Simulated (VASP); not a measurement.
# Ta (P6/mmm) in VASP: relaxation of cell and atoms with LDA

Aim: the relaxation of cell and atoms of Ta with LDA.

Everything below comes from runs of VASP 6.6.1. Logs are shortened: lines on timing, memory, paths and dates and some standing lists are left out, and cuts for length are marked.

## Step 1: The cell of the first run

The structure is hexagonal, space group P6/mmm (No. 191). The conventional cell has a = 2.358 Å, b = 2.358 Å, c = 2.225 Å, α = 90.00°, β = 90.00°, γ = 120.00°. Within 2.9 Å of Ta (site symmetry 6/mmm) lie 8 Ta at 2.23 to 2.36 Å.

This isn't the form of Ta at room conditions, which is bcc.

## Step 2: Relaxation of cell and atoms, LDA, target pressure 290 GPa, at which the enthalpy is minimised

The input, INCAR:

```
PREC     = Accurate       # precision mode
ENCUT    = 500            # plane-wave cutoff, eV
EDIFF    = 1E-7           # SCF threshold, eV
ISMEAR   = -1             # smearing method
SIGMA    = 0.08           # smearing width, eV
LREAL    = F              # projectors in reciprocal space
LASPH    = T              # aspherical terms in the spheres
NELM     = 120            # most SCF steps
ALGO     = Normal         # electronic algorithm
ISIF     = 3              # what is computed and relaxed
LWAVE    = F              # write WAVECAR
LCHARG   = F              # write CHGCAR
IBRION   = 2              # ionic algorithm
NSW      = 32             # ionic steps
EDIFFG   = -0.005         # ionic threshold
PSTRESS  = 2900.0       
GGA_COMPAT= F            
NELMIN   = 4
```

The input, KPOINTS:

```
regular mesh
0
Gamma
  19 19 17
```

The input, POSCAR:

```
Ta
1.0
    2.3582669384      0.0000000000      0.0000000000
   -1.1791334692      2.0423190775      0.0000000000
    0.0000000000      0.0000000000      2.2253559871
Ta
1
Direct
    0.0000000000      0.0000000000      0.0000000000
```

Potentials or basis: VASP PAW LDA potentials, release 64 (Ta_pv).

Command:

```console
cat potpaw_LDA.64/Ta_pv/POTCAR > POTCAR
mpirun -np 1 vasp_std > vasp.out
```

OUTCAR:

```text
PREC = Accurate
   ENCUT = 500
   EDIFF = 1E-7
   ISMEAR = -1
   LREAL = F
   LASPH = T
   NELM = 120
   ISIF = 3
   IBRION = 2
   NSW = 32
   EDIFFG = -0.005
   PSTRESS = 2900.0
   NELMIN = 4

 ion  position               nearest neighbor table
   1  0.000  0.000  0.000-

  LATTYP: Found a hexagonal cell.
 ALAT       =     2.3582669384
 C/A-ratio  =     0.9436404127

  Lattice vectors:

 A1 = (   2.3582669384,   0.0000000000,   0.0000000000)
 A2 = (  -1.1791334692,   2.0423190775,   0.0000000000)
 A3 = (   0.0000000000,   0.0000000000,   2.2253559871)

Analysis of symmetry for initial positions (statically):
=====================================================================
 Subroutine PRICEL returns:
 Original cell was already a primitive cell.

 Routine SETGRP: Setting up the symmetry group for a
 hexagonal supercell.

 Subroutine GETGRP returns: Found 24 space group operations
 (whereof 24 operations were pure point group operations)
 out of a pool of 24 trial point group operations.

The static configuration has the point symmetry D_6h.

Analysis of symmetry for dynamics (positions and initial velocities):
=====================================================================
 Subroutine PRICEL returns:
 Original cell was already a primitive cell.

 Routine SETGRP: Setting up the symmetry group for a
 hexagonal supercell.

 Subroutine GETGRP returns: Found 24 space group operations
 (whereof 24 operations were pure point group operations)
 out of a pool of 24 trial point group operations.

The dynamic configuration has the point symmetry D_6h.

 Subroutine INISYM returns: Found 24 space group operations
 (whereof 24 operations are pure point group operations),
 and found     1 'primitive' translations

----------------------------------------------------------------------------------------

                                     Primitive cell

  volume of cell :      10.7181

  direct lattice vectors                    reciprocal lattice vectors
     2.358266938  0.000000000  0.000000000     0.424040207  0.244819727  0.000000000
    -1.179133469  2.042319078  0.000000000     0.000000000  0.489639455  0.000000000
     0.000000000  0.000000000  2.225355987     0.000000000  0.000000000  0.449366306

  length of vectors
     2.358266938  2.358266938  2.225355987     0.489639455  0.489639455  0.449366306

  position of ions in fractional coordinates (direct lattice)
     0.000000000  0.000000000  0.000000000

  ion indices of the primitive-cell ions
   primitive index   ion index
                 1           1

----------------------------------------------------------------------------------------

 KPOINTS: regular mesh

Automatic generation of k-mesh.
 Grid dimensions read from file:
 generate k-points for:   19   19   17

 Generating k-lattice:

  Cartesian coordinates                     Fractional coordinates (reciprocal lattice)
     0.022317906  0.012885249  0.000000000     0.052631579  0.000000000  0.000000000
     0.000000000  0.025770498  0.000000000     0.000000000  0.052631579  0.000000000
     0.000000000  0.000000000  0.026433312     0.000000000  0.000000000  0.058823529

  Length of vectors
     0.025770498  0.025770498  0.026433312

  Shift w.r.t. Gamma in fractional coordinates (k-lattice)
     0.000000000  0.000000000  0.000000000

 Subroutine IBZKPT returns following result:
 ===========================================

 Found    360 irreducible k-points:

 Following reciprocal coordinates:
            Coordinates               Weight
  0.000000  0.000000  0.000000      1.000000
  0.052632  0.000000  0.000000      6.000000
  0.105263  0.000000  0.000000      6.000000
  0.157895 -0.000000  0.000000      6.000000
  0.210526  0.000000  0.000000      6.000000
  0.263158  0.000000  0.000000      6.000000
[... 16 lines left out ...]
  0.263158  0.105263  0.000000     12.000000
  0.315789  0.105263  0.000000     12.000000
 [... further k-points ...]
   k-points           NKPTS =    360   k-points in BZ     NKDIM =    360   number of bands    NBANDS=      9
   number of dos      NEDOS =    301   number of ions     NIONS =      1
   total plane-waves  NPLWV =   5184
   dimension x,y,z NGX =    18 NGY =   18 NGZ =   16
   dimension x,y,z NGXF=    36 NGYF=   36 NGZF=   32
   ions per type =               1
   NGX,Y,Z   is equivalent  to a cutoff of  12.69, 12.69, 11.95 a.u.
   NGXF,Y,Z  is equivalent  to a cutoff of  25.38, 25.38, 23.91 a.u.
 SYSTEM =  unknown system
   PREC   = accura    normal or accurate (medium, high low for compatibility)
   ISTART =      0    job   : 0-new  1-cont  2-samecut
   ICHARG =      2    charge: 1-file 2-atom 10-const
   ISPIN  =      1    spin polarized calculation?
   LNONCOLLINEAR =      F non collinear calculations
   LSORBIT =      F    spin-orbit coupling
   LASPH  =      T    aspherical Exc in radial PAW
   ENCUT  =  500.0 eV  36.75 Ry    6.06 a.u.   4.30  4.30  4.06*2*pi/ulx,y,z
   NELM   =    120;   NELMIN=  4; NELMDL= -5     # of ELM steps
   EDIFF  = 0.1E-06   stopping-criterion for ELM
   LREAL  =      F    real-space projection
   EDIFFG = -.5E-02   stopping-criterion for IOM
   NSW    =     32    number of steps for IOM
   IBRION =      2    ionic relax: 0-MD 1-quasi-New 2-CG
   NFREE  =      1    steps in history (QN), initial steepest desc. (CG)
   ISIF   =      3    stress and relaxation
   ISYM   =      2    0-nonsym 1-usesym 2-fastsym
   POTIM  = 0.5000    time-step for ionic-motion
   TEBEG  =    0.0;   TEEND  =   0.0 temperature during run
   PSTRESS= 2900.0 pullay stress
   NELECT =      11.0000    total number of electrons
   NUPDOWN=      -1.0000    fix difference up-down
   EMIN   =  10.00;   EMAX   =-10.00  energy-range for DOS
   EFERMI =   0.00;   METHOD = LEGACY
   ISMEAR =    -1;   SIGMA  =   0.08  broadening in eV -4-tet -1-fermi 0-gaus
   EFERMI_NEDOS =   21; number of points for ismear=-14 and -15
   IALGO  =     38    algorithm
   IMIX   =      4    mixing-type and parameters
     AMIX     =   0.40;   BMIX     =  1.00
     AMIX_MAG =   1.60;   BMIX_MAG =  1.00
  volume/ion in A,a.u.               =      10.72        72.33
  Fermi-wavevector in a.u.,A,eV,Ry     =   1.651329  3.120560 37.101574  2.726889
  Thomas-Fermi vector in A             =   2.740127
   LORBIT       =      0    0 simple, 1 ext, 2 COOP (PROOUT), +10 PAW based schemes
   GGA     = CA    functional components
   LHFCALC =     F    Hartree Fock is set to
   AEXX    =    0.0000 exact exchange contribution
   IVDW    =     0    specifies the selected vdW correction
   LEPSILON=     F    determine dielectric tensor
   LRPA    =     F    only Hartree local field effects (RPA)
 conjugate gradient relaxation of ions
 non-spin polarized calculation
  energy-cutoff  :      500.00
  volume of cell :       10.72
 maximum number of plane-waves:       284
 NGX is ok and might be reduce to    18

--------------------------------------- Ionic step        1  -------------------------------------------

 number of electron      10.9999995 magnetization

 Free energy of the ion-electron system (eV)
  ---------------------------------------------------
  ext. energy  EPLUGINS =         0.00000000
  ---------------------------------------------------
  free energy    TOTEN  =        -7.47307115 eV

  energy without entropy =       -7.45695774  energy(sigma->0) =       -7.46501444

------------------------ aborting loop because EDIFF is reached ----------------------------------------

  FORCE on cell =-STRESS in cart. coord.  units (eV):
  Direction    XX          YY          ZZ          XY          YZ          ZX
  --------------------------------------------------------------------------------------
  -------------------------------------------------------------------------------------
  Total       19.9586030     19.9586030     19.9391793      0.0000000     -0.0000000      0.0000000
  in kB     2983.4905814   2983.4905813   2980.5870479      0.0000000     -0.0000000      0.0000000
  external PRESSURE =      82.5227369 kB  Pullay stress =    2900.0000000 kB
[... 281 lines left out ...]
  enthalpy is  TOTEN    =        11.9249997189 eV   P V=       19.5591704196

--------------------------------------- Ionic step        9  -------------------------------------------

 number of electron      10.9999995 magnetization

 Free energy of the ion-electron system (eV)
  ---------------------------------------------------
  ext. energy  EPLUGINS =         0.00000000
  ---------------------------------------------------
  free energy    TOTEN  =        -7.61815247 eV

  energy without entropy =       -7.60170452  energy(sigma->0) =       -7.60992849

 E-fermi :  11.3905     XC(G=0): -15.5573

 val. band max:       11.3805517331   @ k =   0.3684   0.1053   0.3529
 cond. band min:      11.3948065841   @ k =   0.3684   0.2632   0.0588
 fundamental gap:      0.0142548510
 Fermi energy:        11.3905010088

 k-point     1 :       0.0000    0.0000    0.0000
  band No.  band energies     occupation
      1     -20.4735      2.00000
      2     -20.3980      2.00000
      3     -20.3980      2.00000
      4       1.7377      2.00000
      5       4.5941      2.00000
      6      10.7525      1.99931
      7      10.7525      1.99931
      8      23.1216      0.00000
      9      23.1216      0.00000
[... 265 lines left out ...]
 k-point    24 :       0.3158    0.1053    0.0000
  band No.  band energies     occupation
      1     -25.3924      2.00000
      2     -22.0056      2.00000
      3     -19.7797      2.00000
      4       4.6756      2.00000
      5       6.8026      2.00000
      6      12.6834      0.00000
      7      15.2207      0.00000
      8      20.5465      0.00000
      9      20.7539      0.00000

 [... further k-points ...]

------------------------ aborting loop because EDIFF is reached ----------------------------------------

  FORCE on cell =-STRESS in cart. coord.  units (eV):
  Direction    XX          YY          ZZ          XY          YZ          ZX
  --------------------------------------------------------------------------------------
  -------------------------------------------------------------------------------------
  Total       19.5435055     19.5435055     19.5431705     -0.0000000      0.0000000      0.0000000
  in kB     2900.0561105   2900.0561102   2900.0063951     -0.0000000      0.0000000      0.0000000
  external PRESSURE =       0.0395386 kB  Pullay stress =    2900.0000000 kB
[... 16 lines left out ...]
  FREE ENERGIE OF THE ION-ELECTRON SYSTEM (eV)
  ---------------------------------------------------
  free  energy   TOTEN  =        -7.6181524661 eV

  energy  without entropy=       -7.6017045226  energy(sigma->0) =       -7.60992849

  enthalpy is  TOTEN    =        11.9249749171 eV   P V=       19.5431273832

 reached required accuracy - stopping structural energy minimisation
```

Run time: 3.2 min. Hardware: 1 thread of Intel Xeon 8481C, shared host; peak memory 0.16 GiB.

What came out:

- Free energy: -7.6182 eV
- Relaxed volume: 10.80 Å³/atom
- Relaxed cell: a = 2.364 Å, b = 2.364 Å, c = 2.231 Å, α = 90.00°, β = 90.00°, γ = 120.00°
- Space group after relaxing (to 0.1 Å): P6/mmm (No. 191)
- Energy change on relaxing (the run minimises the enthalpy): -145.1 meV/atom
- Ionic steps: 9
- Pressure after relaxing: 290.0 GPa
- Band gap on the k mesh: zero (an odd number of electrons rules out a gap without spin polarisation)

Step by step:
```csv
step,energy change (eV),largest force (eV/Å),pressure (GPa),volume (Å³)
1,0.0000,0.0000,298.25,10.72
2,-1.4058,0.0000,218.29,11.60
3,-0.1508,0.0000,289.67,10.80
4,-0.1448,0.0000,289.99,10.80
5,-0.1420,0.0000,290.16,10.80
6,-0.1446,0.0000,290.12,10.80
7,-0.1426,0.0000,290.14,10.80
8,-0.1611,0.0000,289.10,10.81
9,-0.1451,0.0000,290.00,10.80
```

Final structure:
```xyz
1
Lattice="2.3638 0.0000 0.0000 -1.1819 2.0471 0.0000 0.0000 0.0000 2.2312" Properties=species:S:1:pos:R:3 pbc="T T T"
Ta    0.0000    0.0000    0.0000
```

Levels at points of the mesh, in eV from the Fermi level:
| k point | band 2 | band 3 | band 4 | band 5 | band 6 | band 7 | band 8 | band 9 |
| --- | --- | --- | --- | --- | --- | --- | --- | --- |
| (0.00, 0.00, 0.00) | -31.79 | -31.79 | -9.65 | -6.80 | -0.64 | -0.64 | 11.73 | 11.73 |

Caveat: the cell is relaxed towards a set pressure, so the run minimises the enthalpy, not the energy; spin-orbit coupling is left out, which moves the levels of the heavy elements.
